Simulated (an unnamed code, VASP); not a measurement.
Two plane-wave programs on CoSn

```
CELL_PARAMETERS angstrom
5.21921 0.00000 0.00000
-2.60961 4.51997 0.00000
0.00000 0.00000 4.16735
ATOMIC_POSITIONS crystal
Co 0.00000 0.50000 0.00000
Co 0.50000 0.50000 0.00000
Co 0.50000 0.00000 0.00000
Sn 0.66667 0.33333 0.50000
Sn 0.33333 0.66667 0.50000
Sn 0.00000 0.00000 0.00000
```

Alike in both runs: functional PBEsol; k mesh 9 × 9 × 8; occupations gaussian, width 0.1 eV; no spin polarisation.

The unnamed code relaxed the structure, and its values are those at the end. VASP's run is a single point on that final structure, the one shown.

|  | VASP | unnamed code |
| --- | --- | --- |
| version | VASP 6.6.1 | unnamed code |
| potentials or method | VASP PAW PBE potentials, release 64 (Co, Sn_d) | scalar-relativistic, plane waves, PAW |
| plane-wave cutoff (eV) | 600 | 420 |
| valence electrons in the cell | 69 | 93 |

|  | VASP | unnamed code | unnamed code less VASP |
| --- | --- | --- | --- |
| gap on the k mesh at the Fermi level (eV) | none | none | - |
| pressure (GPa) | 0.0 | 0.0 | -0.04 |

VASP's potentials were made for PBE, not for PBEsol, and the unnamed code warns of the same on its side. A gap of «none» marks a metal or a gap that the smearing closes. VASP's potentials hold 69 valence electrons a cell and the unnamed code's 93, so a difference there can come from the potentials and not from the codes.

Time and hardware:

|  | unnamed code | VASP |
| --- | --- | --- |
| wall time | 30 s | not given |
| run on | 4 threads | 1 core |
| processor | Intel Xeon Platinum 8488C (Sapphire Rapids) | virtual AMD Turin |
| launch command | `dft run input.yaml --threads 4 --pin off --max-ram 10240MiB --backend cpu --events-out ev --progress --plain --runs-dir out` | `mpirun -np 1 vasp_std > vasp.out` |

Each run was timed once on a host shared with other jobs, which can slow it. The unnamed code's time covers its whole relaxation, of 5 steps. The unnamed code was a development build. These times show the scale of the cost.
